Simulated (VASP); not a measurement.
Wanted: the native input for a VASP 6.6.1 run.

```yaml
Task: single point
Functional: HSE06
Potentials_or_basis: VASP PAW PBE potentials, release 64 (Cs_sv, Cl)
Cutoff: 400 eV
k_mesh: 4 × 4 × 4
Occupations: fermi-dirac, width 0.05 eV
Spin: no spin polarisation
Dipole_correction: no
Grid_for_exact_exchange_PRECFOCK: Normal
Further_INCAR_settings: ALGO = Normal; EDIFF = 1e-06; NBANDS = 15
Share_of_exact_exchange: 0.25
Screening_parameter: 0.2079 1/Å
```

CsCl (CsCl type):

```
Cs Cl
1.0
     4.08487    0.00000    0.00000
     0.00000    4.08487    0.00000
     0.00000    0.00000    4.08487
Cs Cl
1 1
Direct
  0.00000 0.00000 0.00000
  0.50000 0.50000 0.50000
```

These files were run (other wordings do the same):

POSCAR

```
CsCl
1.0
    4.0848730701      0.0000000000      0.0000000000
    0.0000000000      4.0848730701      0.0000000000
    0.0000000000      0.0000000000      4.0848730701
Cs Cl
1 1
Direct
    0.0000000000      0.0000000000      0.0000000000
    0.5000000000      0.5000000000      0.5000000000
```

INCAR.step1

```
SYSTEM = CsCl
ALGO = Normal ; EDIFF = 1E-5
ENCUT = 400 ; GGA = PE
GGA_COMPAT = .FALSE. ; ISIF = 2
ISMEAR = -1 ; LASPH = .TRUE.
LREAL = .FALSE. ; LWAVE = .TRUE.
NBANDS = 15 ; NELM = 120
PREC = Accurate ; SIGMA = 0.05
```

INCAR.step2

```
SYSTEM = CsCl
ALGO = Normal ; EDIFF = 1E-6
ENCUT = 400 ; GGA = PE
GGA_COMPAT = .FALSE. ; HFSCREEN = 0.2079
ISIF = 2 ; ISMEAR = -1
ISTART = 1 ; LASPH = .TRUE.
LCHARG = .TRUE. ; LELF = .TRUE.
LHFCALC = .TRUE. ; LREAL = .FALSE.
LVHAR = .TRUE. ; LWAVE = .FALSE.
NBANDS = 15 ; NELM = 120
PREC = Accurate ; PRECFOCK = Normal
SIGMA = 0.05
```

KPOINTS

```
k-points
0
G
  4 4 4
  0 0 0
```

Potentials or basis: VASP PAW PBE potentials, release 64 (Cs_sv, Cl).

Launch:

```bash
$ cat potpaw_PBE.64/Cs_sv/POTCAR potpaw_PBE.64/Cl/POTCAR > POTCAR
$ cp INCAR.step1 INCAR
$ mpirun -np 1 vasp_std > vasp.out
$ cp INCAR.step2 INCAR
$ mpirun -np 1 vasp_std > vasp.out
```

It gave:

```
Pressure               : 1.2 GPa
Band gap on the k mesh : 6.65 eV
```

Caveat: the PAW data sets were made with another functional, which shifts forces and pressure a little; spin-orbit coupling is left out, which moves the levels of the heavy elements.

Run time: 7 min on 1 thread of Oxide Virtual Turin-like Processor, on a shared host, peak memory 0.22 GiB.
